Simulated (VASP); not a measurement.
# NaMoSe (P4/nmm) in VASP: single point with PBE

Aim: the single point of NaMoSe with PBE.

Program: VASP 6.6.1. These are calculated values, not measurements. Logs are shortened: lines on timing, memory, paths and dates and some standing lists are left out, and cuts for length are marked.

**1. The cell of the first run**

Symmetry: P4/nmm, No. 129, tetragonal system. The conventional cell has a = 3.670 Å, b = 3.670 Å, c = 8.155 Å, α = 90.00°, β = 90.00°, γ = 90.00°. Within 3.7 Å of Se (site symmetry 4mm) lie 5 Mo at 2.76 to 2.86 Å and 8 Se at 3.23 to 3.67 Å and 4 Na at 3.62 Å. Na (site symmetry -4m2) has 4 Na at 2.59 Å and 4 Mo at 2.85 Å within 3.4 Å. Mo (site symmetry 4mm) has 5 Se at 2.76 to 2.86 Å and 4 Na at 2.85 Å and 4 Mo at 3.67 Å within 3.7 Å.

**2. Single point, PBE**

INCAR

```
SYSTEM = NaMoSe
  PREC = Accurate
  ENCUT = 500
  EDIFF = 1E-6
  ISMEAR = 0
  SIGMA = 0.0308
  LREAL = .False.
  LASPH = .True.
  NELM = 120
  ALGO = Normal
  ISIF = 2
  LWAVE = .False.
  LCHARG = .False.
  GGA = PE
  NBANDS = 36
  GGA_COMPAT = .False.
```

KPOINTS

```
Automatic mesh
0
Gamma
  9 9 4
  0 0 0
```

POSCAR

```
NaMoSe
1.0
    3.6697480000      0.0000000000      0.0000000000
    0.0000000000      3.6697480000      0.0000000000
    0.0000000000      0.0000000000      8.1549950000
Se Na Mo
2 2 2
Direct
    0.0000000000      0.5000000000      0.6180000000
    0.5000000000      0.0000000000      0.3820000000
    0.0000000000      0.0000000000      0.0000000000
    0.5000000000      0.5000000000      0.0000000000
    0.0000000000      0.5000000000      0.2670000000
    0.5000000000      0.0000000000      0.7330000000
```

Potentials or basis: VASP PAW PBE potentials, release 64 (Se, Na_pv, Mo_sv).

The run is started by

```bash
$ cat potpaw_PBE.64/Se/POTCAR potpaw_PBE.64/Na_pv/POTCAR potpaw_PBE.64/Mo_sv/POTCAR > POTCAR
$ mpirun -np 1 vasp_std > vasp.out
```

OUTCAR:

```text
SYSTEM = NaMoSe
   PREC = Accurate
   ENCUT = 500
   EDIFF = 1E-6
   ISMEAR = 0
   LREAL = .False.
   LASPH = .True.
   NELM = 120
   ISIF = 2
   GGA = PE

 ion  position               nearest neighbor table
   1  0.000  0.500  0.618-   6 2.76   6 2.76   6 2.76   6 2.76   5 2.86
   2  0.500  0.000  0.382-   5 2.76   5 2.76   5 2.76   5 2.76   6 2.86
   3  0.000  0.000  0.000-   4 2.59   4 2.59   4 2.59   4 2.59   5 2.85   6 2.85   6 2.85   5 2.85

   4  0.500  0.500  0.000-   3 2.59   3 2.59   3 2.59   3 2.59   6 2.85   6 2.85   5 2.85   5 2.85

   5  0.000  0.500  0.267-   2 2.76   2 2.76   2 2.76   2 2.76   3 2.85   4 2.85   4 2.85   3 2.85
                             1 2.86
   6  0.500  0.000  0.733-   1 2.76   1 2.76   1 2.76   1 2.76   4 2.85   4 2.85   3 2.85   3 2.85
                             2 2.86

  LATTYP: Found a simple tetragonal cell.
 ALAT       =     3.6697480000
 C/A-ratio  =     2.2222220708

  Lattice vectors:

 A1 = (   3.6697480000,   0.0000000000,   0.0000000000)
 A2 = (   0.0000000000,   3.6697480000,   0.0000000000)
 A3 = (   0.0000000000,   0.0000000000,   8.1549950000)

Analysis of symmetry for initial positions (statically):
=====================================================================
 Subroutine PRICEL returns:
 Original cell was already a primitive cell.

 Routine SETGRP: Setting up the symmetry group for a
 simple tetragonal supercell.

 Subroutine GETGRP returns: Found 16 space group operations
 (whereof  8 operations were pure point group operations)
 out of a pool of 16 trial point group operations.

The static configuration has the point symmetry D_2d.
 The point group associated with its full space group is D_4h.

Analysis of symmetry for dynamics (positions and initial velocities):
=====================================================================
 Subroutine PRICEL returns:
 Original cell was already a primitive cell.

 Routine SETGRP: Setting up the symmetry group for a
 simple tetragonal supercell.

 Subroutine GETGRP returns: Found 16 space group operations
 (whereof  8 operations were pure point group operations)
 out of a pool of 16 trial point group operations.

The dynamic configuration has the point symmetry D_2d.
 The point group associated with its full space group is D_4h.

 Subroutine INISYM returns: Found 16 space group operations
 (whereof  8 operations are pure point group operations),
 and found     1 'primitive' translations

----------------------------------------------------------------------------------------

                                     Primitive cell

  volume of cell :     109.8237

  direct lattice vectors                    reciprocal lattice vectors
     3.669748000  0.000000000  0.000000000     0.272498275  0.000000000  0.000000000
     0.000000000  3.669748000  0.000000000     0.000000000  0.272498275  0.000000000
     0.000000000  0.000000000  8.154995000     0.000000000  0.000000000  0.122624232

  length of vectors
     3.669748000  3.669748000  8.154995000     0.272498275  0.272498275  0.122624232

  position of ions in fractional coordinates (direct lattice)
     0.000000000  0.500000000  0.618000000
     0.500000000  0.000000000  0.382000000
     0.000000000  0.000000000  0.000000000
     0.500000000  0.500000000  0.000000000
     0.000000000  0.500000000  0.267000000
     0.500000000  0.000000000  0.733000000

  ion indices of the primitive-cell ions
   primitive index   ion index
                 1           1
                 2           2
                 3           3
                 4           4
                 5           5
                 6           6

----------------------------------------------------------------------------------------

 KPOINTS: Automatic mesh

Automatic generation of k-mesh.
 Grid dimensions read from file:
 generate k-points for:    9    9    4

 Generating k-lattice:

  Cartesian coordinates                     Fractional coordinates (reciprocal lattice)
     0.030277586  0.000000000  0.000000000     0.111111111  0.000000000  0.000000000
     0.000000000  0.030277586  0.000000000     0.000000000  0.111111111  0.000000000
     0.000000000  0.000000000  0.030656058     0.000000000  0.000000000  0.250000000

  Length of vectors
     0.030277586  0.030277586  0.030656058

  Shift w.r.t. Gamma in fractional coordinates (k-lattice)
     0.000000000  0.000000000  0.000000000

 Subroutine IBZKPT returns following result:
 ===========================================

 Found     45 irreducible k-points:

 Following reciprocal coordinates:
            Coordinates               Weight
  0.000000  0.000000  0.000000      1.000000
  0.111111  0.000000  0.000000      4.000000
  0.222222  0.000000  0.000000      4.000000
  0.333333  0.000000  0.000000      4.000000
  0.444444  0.000000  0.000000      4.000000
  0.111111  0.111111  0.000000      4.000000
[... 16 lines left out ...]
  0.333333  0.111111  0.250000     16.000000
  0.444444  0.111111  0.250000     16.000000
 [... further k-points ...]
   k-points           NKPTS =     45   k-points in BZ     NKDIM =     45   number of bands    NBANDS=     36
   number of dos      NEDOS =    301   number of ions     NIONS =      6
   total plane-waves  NPLWV =  47040
   dimension x,y,z NGX =    28 NGY =   28 NGZ =   60
   dimension x,y,z NGXF=    56 NGYF=   56 NGZF=  120
   ions per type =               2   2   2
   NGX,Y,Z   is equivalent  to a cutoff of  12.68, 12.68, 12.23 a.u.
   NGXF,Y,Z  is equivalent  to a cutoff of  25.37, 25.37, 24.46 a.u.
 SYSTEM =  NaMoSe
   PREC   = accura    normal or accurate (medium, high low for compatibility)
   ISTART =      0    job   : 0-new  1-cont  2-samecut
   ICHARG =      2    charge: 1-file 2-atom 10-const
   ISPIN  =      1    spin polarized calculation?
   LNONCOLLINEAR =      F non collinear calculations
   LSORBIT =      F    spin-orbit coupling
   LASPH  =      T    aspherical Exc in radial PAW
   ENCUT  =  500.0 eV  36.75 Ry    6.06 a.u.   6.69  6.69 14.87*2*pi/ulx,y,z
   NELM   =    120;   NELMIN=  2; NELMDL= -5     # of ELM steps
   EDIFF  = 0.1E-05   stopping-criterion for ELM
   LREAL  =      F    real-space projection
   EDIFFG = 0.1E-04   stopping-criterion for IOM
   NSW    =      0    number of steps for IOM
   IBRION =     -1    ionic relax: 0-MD 1-quasi-New 2-CG
   NFREE  =      0    steps in history (QN), initial steepest desc. (CG)
   ISIF   =      2    stress and relaxation
   ISYM   =      2    0-nonsym 1-usesym 2-fastsym
   POTIM  = 0.5000    time-step for ionic-motion
   TEBEG  =    0.0;   TEEND  =   0.0 temperature during run
   PSTRESS=    0.0 pullay stress
   NELECT =      54.0000    total number of electrons
   NUPDOWN=      -1.0000    fix difference up-down
   EMIN   =  10.00;   EMAX   =-10.00  energy-range for DOS
   EFERMI =   0.00;   METHOD = LEGACY
   ISMEAR =     0;   SIGMA  =   0.03  broadening in eV -4-tet -1-fermi 0-gaus
   EFERMI_NEDOS =   21; number of points for ismear=-14 and -15
   IALGO  =     38    algorithm
   IMIX   =      4    mixing-type and parameters
     AMIX     =   0.40;   BMIX     =  1.00
     AMIX_MAG =   1.60;   BMIX_MAG =  1.00
  volume/ion in A,a.u.               =      18.30       123.52
  Fermi-wavevector in a.u.,A,eV,Ry     =   1.292133  2.441778 22.716406  1.669609
  Thomas-Fermi vector in A             =   2.423860
   LORBIT       =      0    0 simple, 1 ext, 2 COOP (PROOUT), +10 PAW based schemes
   GGA     = PE    functional components
   LHFCALC =     F    Hartree Fock is set to
   AEXX    =    0.0000 exact exchange contribution
   IVDW    =     0    specifies the selected vdW correction
   LEPSILON=     F    determine dielectric tensor
   LRPA    =     F    only Hartree local field effects (RPA)
 non-spin polarized calculation
 Gauss-broadening in eV      SIGMA  =   0.03
  energy-cutoff  :      500.00
  volume of cell :      109.82
 maximum number of plane-waves:      2816
 NGX is ok and might be reduce to    28

 number of electron      54.0000003 magnetization

 Free energy of the ion-electron system (eV)
  ---------------------------------------------------
  ext. energy  EPLUGINS =         0.00000000
  ---------------------------------------------------
  free energy    TOTEN  =       -26.71980282 eV

  energy without entropy =      -26.71700879  energy(sigma->0) =      -26.71840581

 E-fermi :   6.6019     XC(G=0): -10.7333

 val. band max:        6.5906041096   @ k =   0.1111   0.1111   0.2500
 cond. band min:       6.6072850777   @ k =   0.4444   0.2222   0.0000
 fundamental gap:      0.0166809681
 Fermi energy:         6.6019440404

 k-point     1 :       0.0000    0.0000    0.0000
  band No.  band energies     occupation
      1     -54.1960      2.00000
      2     -54.1959      2.00000
      3     -28.3786      2.00000
      4     -28.3786      2.00000
      5     -28.3773      2.00000
      6     -28.3773      2.00000
[... 28 lines left out ...]
     35      11.3526      0.00000
     36      12.2481      0.00000

 k-point     2 :       0.1111    0.0000    0.0000
  band No.  band energies     occupation
      1     -54.1957      2.00000
      2     -54.1956      2.00000
      3     -28.3852      2.00000
      4     -28.3840      2.00000
      5     -28.3779      2.00000
      6     -28.3766      2.00000
[... 28 lines left out ...]
     35      11.6028      0.00000
     36      12.4889      0.00000

 k-point     3 :       0.2222    0.0000    0.0000
  band No.  band energies     occupation
      1     -54.1950      2.00000
      2     -54.1949      2.00000
      3     -28.4017      2.00000
      4     -28.4008      2.00000
      5     -28.3760      2.00000
      6     -28.3750      2.00000
[... 28 lines left out ...]
     35      12.1547      0.00000
     36      12.2709      0.00000
[... 742 lines left out ...]
 k-point    23 :       0.3333    0.1111    0.2500
  band No.  band energies     occupation
      1     -54.1938      2.00000
      2     -54.1937      2.00000
      3     -28.4194      2.00000
      4     -28.4190      2.00000
      5     -28.3800      2.00000
      6     -28.3796      2.00000
[... 28 lines left out ...]
     35      11.1769      0.00000
     36      12.2884      0.00000

 k-point    24 :       0.4444    0.1111    0.2500
  band No.  band energies     occupation
      1     -54.1932      2.00000
      2     -54.1932      2.00000
      3     -28.4314      2.00000
      4     -28.4313      2.00000
      5     -28.3785      2.00000
      6     -28.3783      2.00000
[... 28 lines left out ...]
     35      11.1528      0.00000
     36      11.7142      0.00000

 [... further k-points ...]
[... 5 lines left out ...]
  --------------------------------------------------------------------------------------
  -------------------------------------------------------------------------------------
  Total       -3.2949545     -3.2949545      5.5410486      0.0000000      0.0000000      0.0000000
  in kB      -48.0688596    -48.0688596     80.8362877      0.0000000      0.0000000      0.0000000
  external PRESSURE =      -5.1004772 kB  Pullay stress =       0.0000000 kB

 VOLUME and BASIS-vectors are now :
 -----------------------------------------------------------------------------
  energy-cutoff  :      500.00
  volume of cell :      109.82
      direct lattice vectors                 reciprocal lattice vectors
     3.669748000  0.000000000  0.000000000     0.272498275  0.000000000  0.000000000
     0.000000000  3.669748000  0.000000000     0.000000000  0.272498275  0.000000000
     0.000000000  0.000000000  8.154995000     0.000000000  0.000000000  0.122624232

 POSITION                                       TOTAL-FORCE (eV/Angst)
 -----------------------------------------------------------------------------------
      0.00000      1.83487      5.03979         0.000000      0.000000      1.158731
      1.83487      0.00000      3.11521         0.000000     -0.000000     -1.158731
      0.00000      0.00000      0.00000         0.000000      0.000000      0.000000
      1.83487      1.83487      0.00000        -0.000000     -0.000000      0.000000
      0.00000      1.83487      2.17738         0.000000     -0.000000      3.636745
      1.83487      0.00000      5.97761        -0.000000     -0.000000     -3.636745
 -----------------------------------------------------------------------------------
    total drift:                                0.000000      0.000000      0.000000

  FREE ENERGIE OF THE ION-ELECTRON SYSTEM (eV)
  ---------------------------------------------------
  free  energy   TOTEN  =       -26.7198028249 eV

  energy  without entropy=      -26.7170087872  energy(sigma->0) =      -26.71840581
```

It used 160 s of CPU time on 1 thread of Intel Xeon 8481C, with other jobs on the host.

What came out:

```yaml
Free_energy: -26.7198 eV
Pressure: -0.5 GPa
Largest_force: 3.637 eV/Å
Band_gap_on_the_k_mesh: zero (bands 27 and 28 overlap by 0.37 eV)
```

Forces on the atoms (eV/Å):
```
Se   0.000  0.000  1.159
Se   0.000  0.000 -1.159
Na   0.000  0.000  0.000
Na   0.000  0.000  0.000
Mo   0.000  0.000  3.637
Mo   0.000  0.000 -3.637
```

Stress tensor (GPa, compression positive):
```
-4.81  0.00  0.00
 0.00 -4.81  0.00
 0.00  0.00  8.08
```

Caveat: the stress differs along the axes, from -5 to 8 GPa; forces of over 1 eV/Å act on the atoms, so gaps and moduli don't describe the material at rest.
